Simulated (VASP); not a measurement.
Here is a VASP 6.6.1 calculation.

The input INCAR:

```
SYSTEM = ZnSe
PREC = Accurate
ENCUT = 600
EDIFF = 1E-8
ISMEAR = 0
SIGMA = 0.01
LREAL = .FALSE.
LASPH = .TRUE.
NELM = 80
ALGO = Normal
ISIF = 3
LWAVE = .FALSE.
LCHARG = .TRUE.
GGA = CA
NBANDS = 16
IBRION = 6
NFREE = 2
POTIM = 0.015
NSW = 1
```

KPOINTS

```
Automatic mesh
0
G
  7 7 7
  0 0 0
```

The input POSCAR:

```
ZnSe
1.0
    0.0000000000      2.8338000000      2.8338000000
    2.8338000000      0.0000000000      2.8338000000
    2.8338000000      2.8338000000      0.0000000000
Se Zn
1 1
Direct
    0.7500000000      0.7500000000      0.7500000000
    0.0000000000      0.0000000000      0.0000000000
```

Potentials or basis: VASP PAW LDA potentials, release 64 (Se, Zn).

Run with:

```console
$ cat potpaw_LDA.64/Se/POTCAR potpaw_LDA.64/Zn/POTCAR > POTCAR
$ mpirun -np 1 vasp_std > vasp.out
```

Task: Estimate the elastic constants C11, C12, C44.

Result: 83, 44, 41 GPa.

Task: Estimate the Voigt bulk modulus.

Result: 57 GPa.

Task: What does it give for the highest phonon frequency at Γ, LO-TO splitting left out?

Result: 200 cm⁻¹.

Elastic tensor in Voigt notation (GPa, in the Cartesian axes of the cell as first typed):
```
83 44 44  0  0  0
44 83 44  0  0  0
44 44 83  0  0  0
 0  0  0 41  0  0
 0  0  0  0 41  0
 0  0  0  0  0 41
```

On the elastic constants: the cell is under a tension of 3.1 GPa (a pressure of −3.1 GPa), the mean of the first three numbers on the first "in kB" line of OUTCAR. By the convention of its IBRION = 6 tables, VASP leaves the pressure out of the nine constants of the upper-left block (C11, C12, …, C33). The slopes of stress against strain, which give the moduli and decide stability, include it. So 3.1 GPa was taken from those nine, and the others, such as C44, are unchanged. That makes C11 83 GPa in place of 86, and the Voigt bulk modulus 57 GPa in place of 60.

Caveat: the cell is under stress, which shifts elastic constants.

Timing: the LDA elastic-constant run behind this (2 atoms in its input) took 3.1 min (wall time) on one MPI rank of Intel Xeon 6975P-C (Granite Rapids). The host was shared, so the time is rough.
